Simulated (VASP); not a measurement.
Wanted: the native input for a VASP 6.6.1 run.

| Quantity | Value |
| --- | --- |
| Task | single point |
| Functional | PBE |
| Dispersion | D3(BJ) |
| Potentials or basis | VASP PAW PBE potentials, release 64 (Te, Mo_sv) |
| Cutoff | 520 eV |
| k mesh | 12 × 12 × 3 |
| Occupations | gaussian, width 0.01 eV |
| Spin | no spin polarisation |
| Dipole correction | no |
| Further INCAR settings | ALGO = Normal; EDIFF = 1e-06; NBANDS = 35 |

The structure of Te2Mo lies in POSCAR:

```
Te2Mo
1.0
    3.5182000000      0.0000000000      0.0000000000
   -1.7591000000      3.0468505756      0.0000000000
    0.0000000000      0.0000000000     13.9736000000
Te Mo
4 2
Direct
    0.3333333333      0.6666666667      0.6201657916
    0.6666666667      0.3333333333      0.1201657916
    0.3333333333      0.6666666667      0.8798342084
    0.6666666667      0.3333333333      0.3798342084
    0.3333333333      0.6666666667      0.2500000000
    0.6666666667      0.3333333333      0.7500000000
```

These files were run (other wordings do the same):

INCAR

```
PREC = Accurate
ENCUT = 520
EDIFF = 1E-6
ISMEAR = 0
SIGMA = 0.01
LREAL = F
LASPH = T
NELM = 100
ALGO = Normal
ISIF = 2
LWAVE = F
LCHARG = T
GGA = PE
IVDW = 12
LELF = T
LVHAR = T
NBANDS = 35
```

KPOINTS

```
Automatic mesh
0
Gamma
  12 12 3
```

Potentials or basis: VASP PAW PBE potentials, release 64 (Te, Mo_sv).

Command:

```console
$ cat potpaw_PBE.64/Te/POTCAR potpaw_PBE.64/Mo_sv/POTCAR > POTCAR
$ mpirun -np 1 vasp_std > vasp.out
```

It gave:

```yaml
Pressure: -1.2 GPa
Largest_force: 0.014 eV/Å
Band_gap_on_the_k_mesh: 0.75 eV (least direct gap 1.05 eV)
Dispersion_energy_per_atom: -0.537 eV
```

Caveat: spin-orbit coupling is left out, which moves the levels of the heavy elements.

It took 4.6 min on 1 thread of Intel(R) Xeon(R) Processor (Emerald Rapids), on a shared host, peak memory 0.39 GiB.
